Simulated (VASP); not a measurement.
The system is Mg.

```xyz
2
Lattice="3.2093 0.0000 0.0000 -1.6046 2.7793 0.0000 0.0000 0.0000 5.2103" Properties=species:S:1:pos:R:3 pbc="T T T"
Mg    0.0000    1.8529    1.3026
Mg    1.6047    0.9264    3.9077
```

```yaml
Program: VASP 6.6.1
Task: relaxation of volume and atoms at fixed shape
Functional: r2SCAN
Potentials_or_basis: VASP PAW PBE potentials, release 64 (Mg)
Cutoff: 660 eV
k_mesh: 6 × 6 × 4
Occupations: fermi-dirac, width 0.1 eV
Spin: no spin polarisation
```

At the start: pressure -1.2 GPa; volume 23.24 Å³/atom.

Question: How do energy, volume and symmetry change on relaxing?

Answer: Over 3 steps the energy falls by 2.9 meV/atom and the volume is 22.51 Å³/atom (-3.1 %); space group P6_3/mmc (No. 194, to 0.1 Å) before and after.

The path:
```csv
step,energy change (eV),largest force (eV/Å),pressure (GPa),volume (Å³)
1,0.0000,0.0000,-1.22,46.47
2,-0.0055,0.0000,-0.26,45.30
3,-0.0058,0.0000,-0.02,45.02
```

Final structure:
```
Mg
1.0
     3.17550    0.00000    0.00000
    -1.58775    2.75007    0.00000
     0.00000    0.00000    5.15542
Mg
2
Cartesian
  0.0000 1.8334 1.2889
  1.5877 0.9167 3.8666
```

Caveat: the k points lie up to 0.38 Å⁻¹ apart in the final cell, too coarse for converged energies and pressures of a metal; the PAW data sets were made with another functional, which shifts forces and pressure a little.

Cost: the r2SCAN cell relaxation behind this (2 atoms in its input) needed 1.7 min on one MPI rank of Intel Xeon 8481C. Command: `mpirun -np 1 vasp_std > vasp.out`. The host was shared with other jobs.
